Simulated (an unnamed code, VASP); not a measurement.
**Two plane-wave programs on Al3GaN4**

```
CELL_PARAMETERS angstrom
4.33522 0.00000 0.00000
0.00000 4.33522 0.00000
0.00000 0.00000 4.33522
ATOMIC_POSITIONS crystal
Al 0.50000 0.50000 0.00000
Al 0.50000 0.00000 0.50000
Al 0.00000 0.50000 0.50000
Ga 0.00000 0.00000 0.00000
N 0.74446 0.74446 0.25554
N 0.74446 0.25554 0.74446
N 0.25554 0.74446 0.74446
N 0.25554 0.25554 0.25554
```

Alike in both runs: task single point; functional r2SCAN; k mesh 6 × 6 × 6; occupations gaussian, width 0.02 eV; no spin polarisation.

|  | VASP | unnamed code |
| --- | --- | --- |
| version | VASP 6.6.1 | unnamed code |
| potentials or method | VASP PAW PBE potentials, release 64 (Al, Ga_d, N) | scalar-relativistic, plane waves, PAW |
| plane-wave cutoff (eV) | 520 | 500 |
| valence electrons in the cell | 42 | 42 |

The unnamed code gave:

* gap on the k mesh at the Fermi level (eV): 4.05
* least direct gap on the mesh (eV): 4.05
* pressure (GPa): 10.3
* rms of the force components (eV/Å): 0.005

Q: Estimate VASP's values.

A: gap on the k mesh at the Fermi level (eV): 4.04; least direct gap on the mesh (eV): 4.04; pressure (GPa): 10.3; rms of the force components (eV/Å): 0.038.

VASP's potentials were made for PBE, not for r2SCAN. Atom by atom the forces differ by 0.033 eV/Å (rms over components). The functional is the same, so the differences come from potentials, cutoffs and numerics.

Cost of the runs:

- unnamed code: 11 s of wall time on 2 threads of an Intel Xeon Platinum 8488C (Sapphire Rapids), started by `dft run input.yaml --threads 2 --pin off --max-ram 5120MiB --backend cpu --events-out ev --progress --plain --runs-dir out`.

Each time is that of a single run on a shared host, so it is rough. A time includes anything else that the run computed. The unnamed code was a development build.
